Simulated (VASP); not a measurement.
# Ta2SiN2 (Cmmm) in VASP: single point with PBE

Aim: the single point of Ta2SiN2 with PBE.

All numbers are computed with VASP 6.6.1; they aren't measurements. Logs are shortened: lines on timing, memory, paths and dates and some standing lists are left out, and cuts for length are marked.

### Step 1. The cell of the first run

It takes space group Cmmm (No. 65, orthorhombic). The conventional cell has a = 3.034 Å, b = 12.553 Å, c = 3.117 Å, α = 90.00°, β = 90.00°, γ = 90.00°. Within 2.9 Å of Ta (site symmetry m2m) lie 4 N at 2.19 Å and 4 Si at 2.74 Å. Si (site symmetry mmm) has 2 N at 1.89 Å within 2.5 Å. Within 2.5 Å of N (site symmetry m2m) lie 1 Si at 1.89 Å and 4 Ta at 2.19 Å.

### Step 2. Single point, PBE

Input file INCAR:

```
ALGO = Normal
EDIFF = 1E-6
ENCUT = 600
GGA = PE
GGA_COMPAT = F
ISIF = 2
ISMEAR = 0
LASPH = T
LCHARG = T
LELF = T
LREAL = F
LVHAR = T
LWAVE = F
NBANDS = 26
NELM = 120
PREC = Accurate
SIGMA = 0.15
```

Input file KPOINTS:

```
k-points
0
Gamma
  4 4 4
```

Input file POSCAR:

```
Ta2SiN2
1.0
    1.5171319208     -6.2765571330      0.0000000000
    1.5171319208      6.2765571330      0.0000000000
    0.0000000000      0.0000000000      3.1170872761
Ta Si N
2 1 2
Direct
    0.6321588066      0.3678411934      0.5000000000
    0.3678411934      0.6321588066      0.5000000000
    0.0000000000      0.0000000000      0.0000000000
    0.8493953683      0.1506046317      0.0000000000
    0.1506046317      0.8493953683      0.0000000000
```

Potentials or basis: VASP PAW PBE potentials, release 64 (Ta_pv, Si, N).

Launch:

```bash
cat potpaw_PBE.64/Ta_pv/POTCAR potpaw_PBE.64/Si/POTCAR potpaw_PBE.64/N/POTCAR > POTCAR
mpirun -np 1 vasp_std > vasp.out
```

OUTCAR:

```text
EDIFF = 1E-6
   ENCUT = 600
   GGA = PE
   ISIF = 2
   ISMEAR = 0
   LASPH = T
   LREAL = F
   NELM = 120
   PREC = Accurate

 ion  position               nearest neighbor table
   1  0.632  0.368  0.500-   5 2.19   5 2.19   5 2.19   5 2.19   3 2.74   3 2.74   3 2.74   3 2.74
                             2 3.32   2 3.32   2 3.32
   2  0.368  0.632  0.500-   4 2.19   4 2.19   4 2.19   4 2.19   3 2.74   3 2.74   3 2.74   3 2.74
                             1 3.32   1 3.32   1 3.32
   3  0.000  0.000  0.000-   4 1.89   5 1.89   2 2.74   2 2.74   1 2.74   1 2.74   1 2.74   1 2.74
                             2 2.74   2 2.74
   4  0.849  0.151  0.000-   3 1.89   2 2.19   2 2.19   2 2.19   2 2.19
   5  0.151  0.849  0.000-   3 1.89   1 2.19   1 2.19   1 2.19   1 2.19

  LATTYP: Found a base centered orthorhombic cell.
 ALAT       =     3.0342638416
 B/A-ratio  =     4.1371202115
 C/A-ratio  =     1.0272960556

  Lattice vectors:

 A1 = (   1.5171319208,  -6.2765571330,   0.0000000000)
 A2 = (   1.5171319208,   6.2765571330,   0.0000000000)
 A3 = (   0.0000000000,   0.0000000000,   3.1170872761)

Analysis of symmetry for initial positions (statically):
=====================================================================
 Subroutine PRICEL returns:
 Original cell was already a primitive cell.

 Routine SETGRP: Setting up the symmetry group for a
 base centered orthorhombic supercell.

 Subroutine GETGRP returns: Found  8 space group operations
 (whereof  8 operations were pure point group operations)
 out of a pool of  8 trial point group operations.

The static configuration has the point symmetry D_2h.

Analysis of symmetry for dynamics (positions and initial velocities):
=====================================================================
 Subroutine PRICEL returns:
 Original cell was already a primitive cell.

 Routine SETGRP: Setting up the symmetry group for a
 base centered orthorhombic supercell.

 Subroutine GETGRP returns: Found  8 space group operations
 (whereof  8 operations were pure point group operations)
 out of a pool of  8 trial point group operations.

The dynamic configuration has the point symmetry D_2h.

 Subroutine INISYM returns: Found  8 space group operations
 (whereof  8 operations are pure point group operations),
 and found     1 'primitive' translations

----------------------------------------------------------------------------------------

                                     Primitive cell

  volume of cell :      59.3641

  direct lattice vectors                    reciprocal lattice vectors
     1.517131921 -6.276557133  0.000000000     0.329569231 -0.079661507  0.000000000
     1.517131921  6.276557133  0.000000000     0.329569231  0.079661507  0.000000000
     0.000000000  0.000000000  3.117087276     0.000000000  0.000000000  0.320812320

  length of vectors
     6.457310486  6.457310486  3.117087276     0.339060221  0.339060221  0.320812320

  position of ions in fractional coordinates (direct lattice)
     0.632158807  0.367841193  0.500000000
     0.367841193  0.632158807  0.500000000
     0.000000000  0.000000000  0.000000000
     0.849395368  0.150604632  0.000000000
     0.150604632  0.849395368  0.000000000

  ion indices of the primitive-cell ions
   primitive index   ion index
                 1           1
                 2           2
                 3           3
                 4           4
                 5           5

----------------------------------------------------------------------------------------

 KPOINTS: k-points

Automatic generation of k-mesh.
 Grid dimensions read from file:
 generate k-points for:    4    4    4

 Generating k-lattice:

  Cartesian coordinates                     Fractional coordinates (reciprocal lattice)
     0.082392308 -0.019915377  0.000000000     0.250000000  0.000000000  0.000000000
     0.082392308  0.019915377  0.000000000     0.000000000  0.250000000  0.000000000
     0.000000000  0.000000000  0.080203080     0.000000000  0.000000000  0.250000000

  Length of vectors
     0.084765055  0.084765055  0.080203080

  Shift w.r.t. Gamma in fractional coordinates (k-lattice)
     0.000000000  0.000000000  0.000000000

 Subroutine IBZKPT returns following result:
 ===========================================

 Found     21 irreducible k-points:

 Following reciprocal coordinates:
            Coordinates               Weight
  0.000000  0.000000  0.000000      1.000000
  0.250000  0.000000  0.000000      4.000000
  0.500000  0.000000  0.000000      2.000000
  0.250000  0.250000  0.000000      2.000000
  0.500000  0.250000  0.000000      4.000000
 -0.250000  0.250000  0.000000      2.000000
[... 13 lines left out ...]
 -0.250000  0.250000  0.500000      2.000000
  0.500000  0.500000  0.500000      1.000000
   k-points           NKPTS =     21   k-points in BZ     NKDIM =     21   number of bands    NBANDS=     26
   number of dos      NEDOS =    301   number of ions     NIONS =      5
   total plane-waves  NPLWV =  81648
   dimension x,y,z NGX =    54 NGY =   54 NGZ =   28
   dimension x,y,z NGXF=   108 NGYF=  108 NGZF=   56
   ions per type =               2   1   2
   NGX,Y,Z   is equivalent  to a cutoff of  13.90, 13.90, 14.93 a.u.
   NGXF,Y,Z  is equivalent  to a cutoff of  27.81, 27.81, 29.87 a.u.
 SYSTEM =  unknown system
   PREC   = accura    normal or accurate (medium, high low for compatibility)
   ISTART =      0    job   : 0-new  1-cont  2-samecut
   ICHARG =      2    charge: 1-file 2-atom 10-const
   ISPIN  =      1    spin polarized calculation?
   LNONCOLLINEAR =      F non collinear calculations
   LSORBIT =      F    spin-orbit coupling
   LASPH  =      T    aspherical Exc in radial PAW
   ENCUT  =  600.0 eV  44.10 Ry    6.64 a.u.  12.90 12.90  6.23*2*pi/ulx,y,z
   NELM   =    120;   NELMIN=  2; NELMDL= -5     # of ELM steps
   EDIFF  = 0.1E-05   stopping-criterion for ELM
   LREAL  =      F    real-space projection
   EDIFFG = 0.1E-04   stopping-criterion for IOM
   NSW    =      0    number of steps for IOM
   IBRION =     -1    ionic relax: 0-MD 1-quasi-New 2-CG
   NFREE  =      0    steps in history (QN), initial steepest desc. (CG)
   ISIF   =      2    stress and relaxation
   ISYM   =      2    0-nonsym 1-usesym 2-fastsym
   POTIM  = 0.5000    time-step for ionic-motion
   TEBEG  =    0.0;   TEEND  =   0.0 temperature during run
   PSTRESS=    0.0 pullay stress
   NELECT =      36.0000    total number of electrons
   NUPDOWN=      -1.0000    fix difference up-down
   EMIN   =  10.00;   EMAX   =-10.00  energy-range for DOS
   EFERMI =   0.00;   METHOD = LEGACY
   ISMEAR =     0;   SIGMA  =   0.15  broadening in eV -4-tet -1-fermi 0-gaus
   EFERMI_NEDOS =   21; number of points for ismear=-14 and -15
   IALGO  =     38    algorithm
   IMIX   =      4    mixing-type and parameters
     AMIX     =   0.40;   BMIX     =  1.00
     AMIX_MAG =   1.60;   BMIX_MAG =  1.00
  volume/ion in A,a.u.               =      11.87        80.12
  Fermi-wavevector in a.u.,A,eV,Ry     =   1.385695  2.618584 26.125246  1.920151
  Thomas-Fermi vector in A             =   2.510081
   LORBIT       =      0    0 simple, 1 ext, 2 COOP (PROOUT), +10 PAW based schemes
   GGA     = PE    functional components
   LHFCALC =     F    Hartree Fock is set to
   AEXX    =    0.0000 exact exchange contribution
   IVDW    =     0    specifies the selected vdW correction
   LEPSILON=     F    determine dielectric tensor
   LRPA    =     F    only Hartree local field effects (RPA)
 non-spin polarized calculation
 Gauss-broadening in eV      SIGMA  =   0.15
  energy-cutoff  :      600.00
  volume of cell :       59.36
 maximum number of plane-waves:      2008
 NGX is ok and might be reduce to    54

 number of electron      35.9999998 magnetization

 Free energy of the ion-electron system (eV)
  ---------------------------------------------------
  ext. energy  EPLUGINS =         0.00000000
  ---------------------------------------------------
  free energy    TOTEN  =       -46.72394162 eV

  energy without entropy =      -46.70419719  energy(sigma->0) =      -46.71406940

 E-fermi :   8.7892     XC(G=0): -12.5882

 val. band max:        8.6533882774   @ k =   0.5000   0.2500   0.0000
 cond. band min:       8.8369793425   @ k =   0.5000   0.0000   0.2500
 fundamental gap:      0.1835910651
 Fermi energy:         8.7891563852

 k-point     1 :       0.0000    0.0000    0.0000
  band No.  band energies     occupation
      1     -26.7514      2.00000
      2     -26.5933      2.00000
      3     -26.5688      2.00000
      4     -26.4979      2.00000
      5     -26.4834      2.00000
      6     -26.4676      2.00000
[... 18 lines left out ...]
     25      11.4607      0.00000
     26      12.7285      0.00000

 k-point     2 :       0.2500    0.0000    0.0000
  band No.  band energies     occupation
      1     -26.7815      2.00000
      2     -26.7746      2.00000
      3     -26.6821      2.00000
      4     -26.5530      2.00000
      5     -26.5346      2.00000
      6     -26.4958      2.00000
[... 18 lines left out ...]
     25      13.5061      0.00000
     26      13.9556      0.00000

 k-point     3 :       0.5000    0.0000    0.0000
  band No.  band energies     occupation
      1     -27.0655      2.00000
      2     -27.0482      2.00000
      3     -26.6110      2.00000
      4     -26.5113      2.00000
      5     -26.5106      2.00000
      6     -26.5017      2.00000
[... 18 lines left out ...]
     25      12.8361      0.00000
     26      14.8487      0.00000

 k-point     4 :       0.2500    0.2500    0.0000
  band No.  band energies     occupation
      1     -27.0662      2.00000
      2     -27.0475      2.00000
      3     -26.6112      2.00000
      4     -26.5112      2.00000
      5     -26.5106      2.00000
      6     -26.5017      2.00000
[... 18 lines left out ...]
     25      12.8077      0.00000
     26      14.5085      0.00000

 k-point     5 :       0.5000    0.2500    0.0000
  band No.  band energies     occupation
      1     -26.7919      2.00000
      2     -26.7649      2.00000
      3     -26.6275      2.00000
      4     -26.5509      2.00000
      5     -26.5477      2.00000
      6     -26.5399      2.00000
[... 18 lines left out ...]
     25      13.6719      0.00000
     26      13.9141      0.00000

 k-point     6 :      -0.2500    0.2500    0.0000
  band No.  band energies     occupation
      1     -26.7157      2.00000
      2     -26.5900      2.00000
      3     -26.5721      2.00000
      4     -26.5351      2.00000
      5     -26.4885      2.00000
      6     -26.4624      2.00000
[... 340 lines left out ...]
 k-point    18 :       0.2500    0.2500    0.5000
  band No.  band energies     occupation
      1     -26.9560      2.00000
      2     -26.9414      2.00000
      3     -26.9321      2.00000
      4     -26.9183      2.00000
      5     -26.5674      2.00000
      6     -26.4732      2.00000
[... 18 lines left out ...]
     25      13.5879      0.00000
     26      13.6587      0.00000

 k-point    19 :       0.5000    0.2500    0.5000
  band No.  band energies     occupation
      1     -26.9967      2.00000
      2     -26.9830      2.00000
      3     -26.7052      2.00000
      4     -26.6825      2.00000
      5     -26.5796      2.00000
      6     -26.5093      2.00000
[... 18 lines left out ...]
     25      13.6917      0.00000
     26      14.4995      0.00000

 k-point    20 :      -0.2500    0.2500    0.5000
  band No.  band energies     occupation
      1     -27.0694      2.00000
      2     -27.0371      2.00000
      3     -26.6623      2.00000
      4     -26.4935      2.00000
      5     -26.4297      2.00000
      6     -26.4048      2.00000
[... 18 lines left out ...]
     25      13.2174      0.00000
     26      14.9859      0.00000

 k-point    21 :       0.5000    0.5000    0.5000
  band No.  band energies     occupation
      1     -27.0574      2.00000
      2     -27.0491      2.00000
      3     -26.5952      2.00000
      4     -26.5619      2.00000
      5     -26.4332      2.00000
      6     -26.4013      2.00000
[... 18 lines left out ...]
     25      13.3005      0.00000
     26      14.3452      0.00000

------------------------ aborting loop because EDIFF is reached ----------------------------------------

  FORCE on cell =-STRESS in cart. coord.  units (eV):
  Direction    XX          YY          ZZ          XY          YZ          ZX
  --------------------------------------------------------------------------------------
  -------------------------------------------------------------------------------------
  Total        0.1430592     -0.0679375      0.1018915      0.0000000      0.0000000      0.0000000
  in kB        3.8610245     -1.8335654      2.7499505      0.0000000      0.0000000      0.0000000
  external PRESSURE =       1.5924699 kB  Pullay stress =       0.0000000 kB

 VOLUME and BASIS-vectors are now :
 -----------------------------------------------------------------------------
  energy-cutoff  :      600.00
  volume of cell :       59.36
      direct lattice vectors                 reciprocal lattice vectors
     1.517131921 -6.276557133  0.000000000     0.329569231 -0.079661507  0.000000000
     1.517131921  6.276557133  0.000000000     0.329569231  0.079661507  0.000000000
     0.000000000  0.000000000  3.117087276     0.000000000  0.000000000  0.320812320

 POSITION                                       TOTAL-FORCE (eV/Angst)
 -----------------------------------------------------------------------------------
      1.51713     -1.65900      1.55854         0.000000      0.012794     -0.000000
      1.51713      1.65900      1.55854         0.000000     -0.012794      0.000000
      0.00000      0.00000      0.00000         0.000000      0.000000     -0.000000
      1.51713     -4.38600      0.00000         0.000000      0.017929     -0.000000
      1.51713      4.38600      0.00000         0.000000     -0.017929      0.000000
 -----------------------------------------------------------------------------------
    total drift:                                0.000000      0.000000     -0.000000

  FREE ENERGIE OF THE ION-ELECTRON SYSTEM (eV)
  ---------------------------------------------------
  free  energy   TOTEN  =       -46.7239416152 eV

  energy  without entropy=      -46.7041971861  energy(sigma->0) =      -46.71406940
```

Run time: 2.1 min. Hardware: 1 thread of Intel Xeon 8481C, shared host; peak memory 0.29 GiB.

Results:

| Property | Result |
| --- | --- |
| Free energy | -46.7239 eV |
| Pressure | 0.2 GPa |
| Largest force | 0.018 eV/Å |
| Band gap on the k mesh | zero (bands 18 and 19 overlap by 2.46 eV) |

Forces on the atoms (eV/Å):
```
Ta   0.000  0.013  0.000
Ta   0.000 -0.013  0.000
Si   0.000  0.000  0.000
N    0.000  0.018  0.000
N    0.000 -0.018  0.000
```

Levels at points of the mesh, in eV from the Fermi level:
```
           k point  band 16  band 17  band 18  band 19  band 20  band 21
(0.00, 0.00, 0.00)    -3.57    -3.37    -1.54    -0.34     0.86     1.62
(0.50, 0.00, 0.00)    -2.12     0.54     0.96     1.22     1.83     2.05
(0.50, 0.50, 0.00)    -3.35    -2.87    -1.10    -0.87    -0.80     0.74
(0.00, 0.00, 0.50)    -2.49    -1.23     1.24     1.38     1.85     2.19
(0.50, 0.00, 0.50)    -3.99    -2.62    -1.41    -1.23     1.18     1.64
(0.50, 0.50, 0.50)    -1.13    -1.07     0.35     2.09     2.21     2.55
```

Caveat: the k points lie up to 0.53 Å⁻¹ apart, too coarse for converged energies and pressures of a metal; spin-orbit coupling is left out, which moves the levels of the heavy elements.

The gap in the log of VASP goes by the Fermi energy; the results here count the filled bands.